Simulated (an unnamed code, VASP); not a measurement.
## Si: VASP beside the unnamed code

```xyz
2
Lattice="-2.2510 2.3685 1.2750 2.2510 -2.3685 1.2750 2.2510 2.3685 -1.2750" Properties=species:S:1:pos:R:3 pbc="T T T"
Si    0.0000    3.5528    0.1454
Si    2.2510   -1.1842    1.1296
```

Alike in both runs: task electric field gradients; functional PBE; k mesh 15 × 15 × 15; no spin polarisation.

|  | VASP | unnamed code |
| --- | --- | --- |
| version | VASP 6.6.1 | unnamed code |
| potentials or method | VASP PAW PBE potentials, release 64 (Si), cutoff 520 eV | plane waves, PAW |
| occupations | fermi-dirac, width 0.1 eV | fermi-dirac |
| valence electrons in the cell | 8 | 8 |

|  | VASP | unnamed code | unnamed code less VASP |
| --- | --- | --- | --- |
| gap on the k mesh at the Fermi level (eV) | none | none | - |
| size of Vzz on the site where it differs most (V/Å²) | 26.7 | 26.5 | -0.23 |

A gap of «none» marks a metal or a gap that the smearing closes.
